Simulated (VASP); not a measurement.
A run of VASP 6.6.1:

File INCAR:

```
SYSTEM = In2SbN
PREC = Accurate
ENCUT = 520
EDIFF = 1E-7
ISMEAR = 0
SIGMA = 0.1
LREAL = .FALSE.
LASPH = .TRUE.
NELM = 60
ALGO = Normal
ISIF = 2
LWAVE = .FALSE.
LCHARG = .FALSE.
GGA = PE
NBANDS = 26
```

File KPOINTS:

```
regular mesh
0
G
  4 4 4
  0 0 0
```

File POSCAR:

```
In2SbN
1.0
    3.6816872145      0.0000000000      0.0000000000
    0.0000000000      3.6816872145      0.0000000000
    0.0000000000      0.0000000000      7.1733603230
In Sb N
2 1 1
Direct
    0.0000000000      0.5000000000      0.3281959590
    0.5000000000      0.0000000000      0.6718040410
    0.0000000000      0.0000000000      0.0000000000
    0.5000000000      0.5000000000      0.5000000000
```

Potentials or basis: VASP PAW PBE potentials, release 64 (In_d, Sb, N).

The run is started by

```console
$ cat potpaw_PBE.64/In_d/POTCAR potpaw_PBE.64/Sb/POTCAR potpaw_PBE.64/N/POTCAR > POTCAR
$ mpirun -np 1 vasp_std > vasp.out
```

Hardware: 1 thread of Intel(R) Xeon(R) Platinum 8259CL CPU @ 2.50GHz (Skylake/Cascade Lake), on a shared host.

**Question.** Estimate the wall time of this run.

**Answer.** Wall time 46 s on 1 thread of Intel(R) Xeon(R) Platinum 8259CL CPU @ 2.50GHz (Skylake/Cascade Lake), on a shared host, peak memory 0.21 GiB. Counts: scf iterations 16, k points 18.
